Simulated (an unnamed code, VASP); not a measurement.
One calculation of W, two programs

```
W
1.0
     3.13487    0.00000    0.00000
     0.00000    3.13487    0.00000
     0.00000    0.00000   22.26970
W
5
Direct
  0.00000 0.00000 0.36576
  0.50000 0.50000 0.42859
  0.00000 0.00000 0.50000
  0.50000 0.50000 0.57141
  0.00000 0.00000 0.63424
```

Alike in both runs: functional LDA; k mesh 12 × 12 × 1; occupations fermi-dirac, width 0.1 eV; no spin polarisation.

The unnamed code relaxed the structure, and its values are those at the end. VASP's run is a single point on that final structure, the one shown.

|  | VASP | unnamed code |
| --- | --- | --- |
| version | VASP 6.6.1 | unnamed code |
| potentials or method | VASP PAW LDA potentials, release 64 (W_sv), cutoff 520 eV | all-electron LAPW, scalar-relativistic |

```tsv
	VASP	unnamed code	unnamed code less VASP
rms of the force components (eV/Å)	0.052	0.003	-0.0498
```

LDA's correlation is that of Perdew and Zunger in VASP and of Perdew and Wang (1992) in the unnamed code. The unnamed code ran all-electron here, and VASP with PAW potentials.

Spin-orbit coupling is off throughout.

Time and hardware:

|  | unnamed code | VASP |
| --- | --- | --- |
| wall time | 272 s | not given |
| run on | 2 threads | 1 core |
| processor | Intel Xeon Platinum 8488C (Sapphire Rapids) | Intel Xeon 8259CL |
| launch command | `dft run input.yaml --threads 2 --pin off --max-ram 4096MiB --backend cpu --events-out ev --progress --plain --runs-dir out` | `mpirun -np 1 vasp_std > vasp.out` |

Each run was timed once on a host shared with other jobs, which can slow it. The unnamed code's time covers its whole relaxation, of 2 steps. The unnamed code was a development build. These times show the scale of the cost.
